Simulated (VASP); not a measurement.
A run of VASP 6.6.1 is set up as follows.

The input INCAR:

```
  ALGO = Normal
  EDIFF = 1E-6
  ENCUT = 520
  GGA = PE
  GGA_COMPAT = False
  ISIF = 2
  ISMEAR = -1
  LASPH = True
  LCHARG = False
  LREAL = False
  LWAVE = False
  NBANDS = 97
  NELECT = 164.0
  NELM = 120
  PREC = Accurate
  SIGMA = 0.01
```

The input KPOINTS:

```
k-points
0
Gamma
  1 1 1
```

POSCAR

```
Hf6SiO16
1.0
   -3.6047748000      3.6047748000      5.2647067900
    3.6047748000     -3.6047748000      5.2647067900
    3.6047748000      3.6047748000     -5.2647067900
Hf Si O
6 1 16
Direct
   -0.0247087062     -0.0060261244      0.4556732642
    0.4638459215     -0.0097886589     -0.0028384575
   -0.0256280673     -0.0704366917     -0.0375255064
    0.0040943794      0.5130650092      0.4300658393
    0.4892704276      0.0336274010      0.4935053086
    0.4772980999      0.4467230970     -0.0468719988
    0.0916964004      0.5545287804      0.0096953352
    0.1273808483      0.3058519139      0.8272871859
    0.0906230631      0.8304805155      0.2217324367
    0.6588482067      0.3300515229      0.1950707157
    0.7127398819      0.8937453638      0.9804557000
    0.3579750644      0.0823708852      0.7086792218
    0.3632441376      0.6876825741      0.1607327870
    1.0549070847      0.2179478661      0.3710294191
    0.9507615397      0.5900632792      0.7692555441
    0.0832447062      0.4875167012      0.1954772598
    0.1058033207      0.8734784609      0.7167193912
    0.6433156108      0.3615484945      0.7866399865
    0.6930090101      1.0739910620      0.3816630931
    0.3166520962      0.0979108311      0.2050483154
    0.3442729291      0.6233935555      0.7665394243
    0.7344446426     -0.0550389335      0.6811317312
    0.7808879286      0.6831680932      0.2708133113
```

Potentials or basis: VASP PAW PBE potentials, release 64 (Hf_pv, Si, O).

Run with:

```sh
$ cat potpaw_PBE.64/Hf_pv/POTCAR potpaw_PBE.64/Si/POTCAR potpaw_PBE.64/O/POTCAR > POTCAR
$ mpirun -np 1 vasp_gam > vasp.out
```

Task: Predict the largest force.

Result: 1.082 eV/Å.

Forces on the atoms (eV/Å):
```
Hf  -0.067 -0.050  0.032
Hf   0.028 -0.276  0.126
Hf   0.255 -0.286 -0.028
Hf   0.310 -0.054 -0.206
Hf   0.079 -0.596  0.155
Hf  -0.571  0.021  0.472
Si   0.082  1.049 -0.253
O   -0.021  0.174  0.195
O   -0.115  0.413  0.128
O    0.057 -0.079 -0.362
O   -0.155  0.258 -0.341
O   -0.045  0.490  0.059
O    0.035  1.024 -0.092
O    0.109  0.144 -0.056
O    0.256 -0.749  0.378
O   -0.104  0.446 -0.345
O   -0.225 -0.110  0.301
O   -0.020 -0.832 -0.198
O   -0.120 -0.246 -0.012
O   -0.320 -0.100 -0.179
O    0.501 -0.280 -0.535
O    0.324 -0.294  0.472
O   -0.272 -0.069  0.289
```

Caveat: the k points lie up to 1.06 Å⁻¹ apart, too coarse for converged energies, forces and pressures; the cell carries a net charge on a neutralising background, which shifts energy and pressure.

The PBE single point behind this (23 atoms in its input) took 71 s of wall time on one MPI rank of Intel Xeon 8481C. The host was shared, so the time is rough.
